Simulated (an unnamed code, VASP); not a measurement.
Hg: VASP beside the unnamed code

```
Hg
1.0
     0.00000    2.76126    1.79482
     2.76126    0.00000    1.79482
     2.76126    2.76126    0.00000
Hg
1
Cartesian
  0.0000 0.0000 0.0000
```

Alike in both runs: task single point; functional PBE; dispersion D3(BJ); k mesh 20 × 20 × 20; occupations gaussian, width 0.15 eV; no spin polarisation.

|  | VASP | unnamed code |
| --- | --- | --- |
| version | VASP 6.6.1 | unnamed code |
| potentials or method | VASP PAW PBE potentials, release 64 (Hg) | scalar-relativistic, plane waves, PAW |
| plane-wave cutoff (eV) | 520 | 420 |
| valence electrons in the cell | 12 | 20 |

The unnamed code gave:

| Item | Value |
| --- | --- |
| gap on the k mesh at the Fermi level (eV) | none |
| pressure (GPa) | -1.3 |
| traceless stress, the component that is largest in VASP (GPa) | 0.27 |

**Question.** What did VASP give for the same quantities?

**Answer.** gap on the k mesh at the Fermi level (eV): none; pressure (GPa): -1.2; traceless stress, the component that is largest in VASP (GPa): 0.27.

A gap of «none» marks a metal or a gap that the smearing closes. VASP's potentials hold 12 valence electrons a cell and the unnamed code's 20, so a difference there can come from the potentials and not from the codes.

Neither program's run includes spin-orbit coupling.

How long it took:

|  | VASP | unnamed code |
| --- | --- | --- |
| wall time | not given | 5.4 s |
| run on | 1 core | 1 thread |
| processor | Intel Xeon 6975P-C (Granite Rapids) | not recorded |
| launch command | `mpirun -np 1 vasp_std > vasp.out` | `dft run input.yaml --threads 1 --pin off --max-ram 1228MiB --backend cpu --events-out ev --progress --plain --runs-dir out` |

Each run was timed once on a shared host, so it is rough. A run may also have computed things that aren't shown. The unnamed code was a development build.
